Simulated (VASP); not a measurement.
# HfZrS4 (an interface model) in VASP: single point with PBE

Aim: the single point of HfZrS4 (an interface model) with PBE.

All numbers are computed with VASP 6.6.1; they aren't measurements. Logs are shortened: lines on timing, memory, paths and dates and some standing lists are left out, and cuts for length are marked.

### Step 1. The cell of the first run

The cell holds layers of an interface, 6 atoms: a = 3.641 Å, b = 3.641 Å, c = 23.980 Å, α = 90.00°, β = 90.00°, γ = 120.00°.

### Step 2. Single point, PBE

INCAR reads:

```
  PREC = Accurate
  ENCUT = 400
  EDIFF = 1E-6
  ISMEAR = 0
  SIGMA = 0.04
  LREAL = F
  LASPH = T
  NELM = 120
  ALGO = Normal
  ISIF = 2
  LWAVE = F
  LCHARG = T
  LDIPOL = T
  IDIPOL = 3
  DIPOL = 0.5 0.5 0.500
  GGA = PE
  LELF = T
  LVHAR = T
  LVACPOTAV = T
  NBANDS = 32
  GGA_COMPAT = F
  NELMDL = -8
```

KPOINTS reads:

```
regular mesh
0
Gamma
  12 12 1
```

POSCAR reads:

```
HfZrS4
1.0
    3.6412541697      0.0000000000      0.0000000000
   -1.8206270848      3.1534186126      0.0000000000
    0.0000000000      0.0000000000     23.9800000000
S Hf Zr
4 1 1
Direct
    0.3333333333      0.6666666667      0.3176266992
    0.6666666667      0.3333333333      0.4380075677
    0.3333333333      0.6666666667      0.5608728331
    0.6666666667      0.3333333333      0.6826561040
    0.0000000000      0.0000000000      0.3778282045
    0.0000000000      0.0000000000      0.6217575492
```

Potentials or basis: VASP PAW PBE potentials, release 64 (S, Hf_pv, Zr_sv).

The run is started by

```
cat potpaw_PBE.64/S/POTCAR potpaw_PBE.64/Hf_pv/POTCAR potpaw_PBE.64/Zr_sv/POTCAR > POTCAR
mpirun -np 1 vasp_std > vasp.out
```

OUTCAR:

```text
PREC = Accurate
   ENCUT = 400
   EDIFF = 1E-6
   ISMEAR = 0
   LREAL = F
   LASPH = T
   NELM = 120
   ISIF = 2
   GGA = PE
   NELMDL = -8

 ion  position               nearest neighbor table
   1  0.333  0.667  0.318-   5 2.55   5 2.55   5 2.55
   2  0.667  0.333  0.438-   5 2.55   5 2.55   5 2.55
   3  0.333  0.667  0.561-   6 2.56   6 2.56   6 2.56
   4  0.667  0.333  0.683-   6 2.56   6 2.56   6 2.56
   5  0.000  0.000  0.378-   2 2.55   2 2.55   2 2.55   1 2.55   1 2.55   1 2.55
   6  0.000  0.000  0.622-   3 2.56   3 2.56   3 2.56   4 2.56   4 2.56   4 2.56

  LATTYP: Found a hexagonal cell.
 ALAT       =     3.6412541697
 C/A-ratio  =     6.5856429907

  Lattice vectors:

 A1 = (   3.6412541697,   0.0000000000,   0.0000000000)
 A2 = (  -1.8206270848,   3.1534186126,   0.0000000000)
 A3 = (   0.0000000000,   0.0000000000,  23.9800000000)

Analysis of symmetry for initial positions (statically):
=====================================================================
 Subroutine PRICEL returns:
 Original cell was already a primitive cell.

 Routine SETGRP: Setting up the symmetry group for a
 hexagonal supercell.

 Subroutine GETGRP returns: Found  6 space group operations
 (whereof  6 operations were pure point group operations)
 out of a pool of 24 trial point group operations.

The static configuration has the point symmetry C_3v.

Analysis of symmetry for dynamics (positions and initial velocities):
=====================================================================
 Subroutine PRICEL returns:
 Original cell was already a primitive cell.

 Routine SETGRP: Setting up the symmetry group for a
 hexagonal supercell.

 Subroutine GETGRP returns: Found  6 space group operations
 (whereof  6 operations were pure point group operations)
 out of a pool of 24 trial point group operations.

The dynamic configuration has the point symmetry C_3v.

 Subroutine INISYM returns: Found  6 space group operations
 (whereof  6 operations are pure point group operations),
 and found     1 'primitive' translations

----------------------------------------------------------------------------------------

                                     Primitive cell

  volume of cell :     275.3479

  direct lattice vectors                    reciprocal lattice vectors
     3.641254170  0.000000000  0.000000000     0.274630650  0.158558080  0.000000000
    -1.820627085  3.153418613  0.000000000     0.000000000  0.317116160  0.000000000
     0.000000000  0.000000000 23.980000000     0.000000000  0.000000000  0.041701418

  length of vectors
     3.641254170  3.641254170 23.980000000     0.317116160  0.317116160  0.041701418

  position of ions in fractional coordinates (direct lattice)
     0.333333333  0.666666667  0.317626699
     0.666666667  0.333333333  0.438007568
     0.333333333  0.666666667  0.560872833
     0.666666667  0.333333333  0.682656104
     0.000000000  0.000000000  0.377828204
     0.000000000  0.000000000  0.621757549

  ion indices of the primitive-cell ions
   primitive index   ion index
                 1           1
                 2           2
                 3           3
                 4           4
                 5           5
                 6           6

----------------------------------------------------------------------------------------

 KPOINTS: regular mesh

Automatic generation of k-mesh.
 Grid dimensions read from file:
 generate k-points for:   12   12    1

 Generating k-lattice:

  Cartesian coordinates                     Fractional coordinates (reciprocal lattice)
     0.022885888  0.013213173  0.000000000     0.083333333  0.000000000  0.000000000
     0.000000000  0.026426347  0.000000000     0.000000000  0.083333333  0.000000000
     0.000000000  0.000000000  0.041701418     0.000000000  0.000000000  1.000000000

  Length of vectors
     0.026426347  0.026426347  0.041701418

  Shift w.r.t. Gamma in fractional coordinates (k-lattice)
     0.000000000  0.000000000  0.000000000

 Subroutine IBZKPT returns following result:
 ===========================================

 Found     19 irreducible k-points:

 Following reciprocal coordinates:
            Coordinates               Weight
  0.000000  0.000000  0.000000      1.000000
  0.083333 -0.000000  0.000000      6.000000
  0.166667 -0.000000  0.000000      6.000000
  0.250000  0.000000  0.000000      6.000000
  0.333333  0.000000  0.000000      6.000000
  0.416667  0.000000  0.000000      6.000000
[... 11 lines left out ...]
  0.333333  0.250000  0.000000     12.000000
  0.333333  0.333333  0.000000      2.000000
   k-points           NKPTS =     19   k-points in BZ     NKDIM =     19   number of bands    NBANDS=     32
   number of dos      NEDOS =    301   number of ions     NIONS =      6
   total plane-waves  NPLWV =  92160
   dimension x,y,z NGX =    24 NGY =   24 NGZ =  160
   dimension x,y,z NGXF=    48 NGYF=   48 NGZF=  320
   ions per type =               4   1   1
   NGX,Y,Z   is equivalent  to a cutoff of  10.96, 10.96, 11.09 a.u.
   NGXF,Y,Z  is equivalent  to a cutoff of  21.91, 21.91, 22.18 a.u.
 SYSTEM =  unknown system
   PREC   = accura    normal or accurate (medium, high low for compatibility)
   ISTART =      0    job   : 0-new  1-cont  2-samecut
   ICHARG =      2    charge: 1-file 2-atom 10-const
   ISPIN  =      1    spin polarized calculation?
   LNONCOLLINEAR =      F non collinear calculations
   LSORBIT =      F    spin-orbit coupling
   LASPH  =      T    aspherical Exc in radial PAW
   ENCUT  =  400.0 eV  29.40 Ry    5.42 a.u.   5.94  5.94 39.11*2*pi/ulx,y,z
   NELM   =    120;   NELMIN=  2; NELMDL= -8     # of ELM steps
   EDIFF  = 0.1E-05   stopping-criterion for ELM
   LREAL  =      F    real-space projection
   EDIFFG = 0.1E-04   stopping-criterion for IOM
   NSW    =      0    number of steps for IOM
   IBRION =     -1    ionic relax: 0-MD 1-quasi-New 2-CG
   NFREE  =      0    steps in history (QN), initial steepest desc. (CG)
   ISIF   =      2    stress and relaxation
   ISYM   =      2    0-nonsym 1-usesym 2-fastsym
   POTIM  = 0.5000    time-step for ionic-motion
   TEBEG  =    0.0;   TEEND  =   0.0 temperature during run
   PSTRESS=    0.0 pullay stress
   NELECT =      46.0000    total number of electrons
   NUPDOWN=      -1.0000    fix difference up-down
   EMIN   =  10.00;   EMAX   =-10.00  energy-range for DOS
   EFERMI =   0.00;   METHOD = LEGACY
   ISMEAR =     0;   SIGMA  =   0.04  broadening in eV -4-tet -1-fermi 0-gaus
   EFERMI_NEDOS =   21; number of points for ismear=-14 and -15
   IALGO  =     38    algorithm
   IMIX   =      4    mixing-type and parameters
     AMIX     =   0.40;   BMIX     =  1.00
     AMIX_MAG =   1.60;   BMIX_MAG =  1.00
  volume/ion in A,a.u.               =      45.89       309.69
  Fermi-wavevector in a.u.,A,eV,Ry     =   0.901641  1.703854 11.060937  0.812956
  Thomas-Fermi vector in A             =   2.024746
   LORBIT       =      0    0 simple, 1 ext, 2 COOP (PROOUT), +10 PAW based schemes
   GGA     = PE    functional components
   LHFCALC =     F    Hartree Fock is set to
   AEXX    =    0.0000 exact exchange contribution
   IVDW    =     0    specifies the selected vdW correction
   LEPSILON=     F    determine dielectric tensor
   LRPA    =     F    only Hartree local field effects (RPA)
 non-spin polarized calculation
 Gauss-broadening in eV      SIGMA  =   0.04
  energy-cutoff  :      400.00
  volume of cell :      275.35
 maximum number of plane-waves:      5052
 NGX is ok and might be reduce to    24
   NGX = 11   NGY = 11   NGZ = 79

 dipolmoment           0.000000      0.000000     -0.001513 electrons x Angstroem

 number of electron      46.0000002 magnetization

 dipolmoment           0.000000      0.000000      0.002044 electrons x Angstroem

 Free energy of the ion-electron system (eV)
  ---------------------------------------------------
  ext. energy  EPLUGINS =         0.00000000
  ---------------------------------------------------
  free energy    TOTEN  =       -44.31389479 eV

  energy without entropy =      -44.31389479  energy(sigma->0) =      -44.31389479

 E-fermi :  -1.1714     XC(G=0):  -5.1068

 val. band max:       -1.3422459742   @ k =   0.0000   0.0000   0.0000
 cond. band min:      -0.2728112083   @ k =   0.5000   0.0000   0.0000
 fundamental gap:      1.0694347659
 Fermi energy:        -1.1714420329

 k-point     1 :       0.0000    0.0000    0.0000
  band No.  band energies     occupation
      1     -50.1871      2.00000
      2     -32.0425      2.00000
      3     -31.9313      2.00000
      4     -31.9313      2.00000
      5     -28.2591      2.00000
      6     -28.0966      2.00000
[... 24 lines left out ...]
     31       3.8456      0.00000
     32       4.1410      0.00000

 k-point     2 :       0.0833   -0.0000    0.0000
  band No.  band energies     occupation
      1     -50.1857      2.00000
      2     -32.0401      2.00000
      3     -31.9439      2.00000
      4     -31.9341      2.00000
      5     -28.2550      2.00000
      6     -28.1160      2.00000
[... 24 lines left out ...]
     31       3.7972      0.00000
     32       3.9195      0.00000

 k-point     3 :       0.1667   -0.0000    0.0000
  band No.  band energies     occupation
      1     -50.1819      2.00000
      2     -32.0336      2.00000
      3     -31.9782      2.00000
      4     -31.9419      2.00000
      5     -28.2437      2.00000
      6     -28.1682      2.00000
[... 24 lines left out ...]
     31       3.6069      0.00000
     32       3.7374      0.00000

 k-point     4 :       0.2500    0.0000    0.0000
  band No.  band energies     occupation
      1     -50.1766      2.00000
      2     -32.0277      2.00000
      3     -32.0215      2.00000
      4     -31.9524      2.00000
      5     -28.2415      2.00000
      6     -28.2253      2.00000
[... 479 lines left out ...]
     31       3.9872      0.00000
     32       4.7055      0.00000

 k-point    18 :       0.3333    0.2500    0.0000
  band No.  band energies     occupation
      1     -50.1642      2.00000
      2     -32.0821      2.00000
      3     -32.0287      2.00000
      4     -32.0029      2.00000
      5     -28.3247      2.00000
      6     -28.2428      2.00000
[... 24 lines left out ...]
     31       4.1955      0.00000
     32       4.5359      0.00000

 k-point    19 :       0.3333    0.3333    0.0000
  band No.  band energies     occupation
      1     -50.1635      2.00000
      2     -32.0592      2.00000
      3     -32.0591      2.00000
      4     -32.0019      2.00000
      5     -28.2896      2.00000
      6     -28.2894      2.00000
[... 24 lines left out ...]
     31       4.0787      0.00000
     32       4.6036      0.00000

------------------------ aborting loop because EDIFF is reached ----------------------------------------

  FORCE on cell =-STRESS in cart. coord.  units (eV):
  Direction    XX          YY          ZZ          XY          YZ          ZX
  --------------------------------------------------------------------------------------
  -------------------------------------------------------------------------------------
  Total        1.0233341      1.0233341      0.8958727      0.0000000      0.0000000      0.0000000
  in kB        5.9545125      5.9545125      5.2128482      0.0000000      0.0000000      0.0000000
  external PRESSURE =       5.7072911 kB  Pullay stress =       0.0000000 kB

 VOLUME and BASIS-vectors are now :
 -----------------------------------------------------------------------------
  energy-cutoff  :      400.00
  volume of cell :      275.35
      direct lattice vectors                 reciprocal lattice vectors
     3.641254170  0.000000000  0.000000000     0.274630650  0.158558080  0.000000000
    -1.820627085  3.153418613  0.000000000     0.000000000  0.317116160  0.000000000
     0.000000000  0.000000000 23.980000000     0.000000000  0.000000000  0.041701418

 POSITION                                       TOTAL-FORCE (eV/Angst)
 -----------------------------------------------------------------------------------
     -0.00000      2.10228      7.61669        -0.000000      0.000000     -0.028344
      1.82063      1.05114     10.50342        -0.000000      0.000000     -0.074878
     -0.00000      2.10228     13.44973         0.000000      0.000000     -0.007162
      1.82063      1.05114     16.37009         0.000000     -0.000000      0.110323
      0.00000      0.00000      9.06032         0.000000      0.000000     -0.044017
      0.00000      0.00000     14.90975         0.000000      0.000000      0.044078
 -----------------------------------------------------------------------------------
    total drift:                                0.000000      0.000000     -0.000511

  FREE ENERGIE OF THE ION-ELECTRON SYSTEM (eV)
  ---------------------------------------------------
  free  energy   TOTEN  =       -44.3138947910 eV

  energy  without entropy=      -44.3138947909  energy(sigma->0) =      -44.31389479

 vacuum level on the upper side and lower side of the slab         5.041         5.009
```

Wall time 6 min (1 thread of Intel Xeon 8481C, shared host); peak memory 0.35 GiB.

Results:

- Free energy: -44.3139 eV
- Largest force: 0.110 eV/Å
- Band gap on the k mesh: 1.07 eV (least direct gap 1.68 eV)

Forces in eV/Å, atoms in the order of the input:
```
S    0.000  0.000 -0.028
S    0.000  0.000 -0.075
S    0.000  0.000 -0.007
S    0.000  0.000  0.110
Hf   0.000  0.000 -0.044
Zr   0.000  0.000  0.044
```

Caveat: spin-orbit coupling is left out, which moves the levels of the heavy elements.
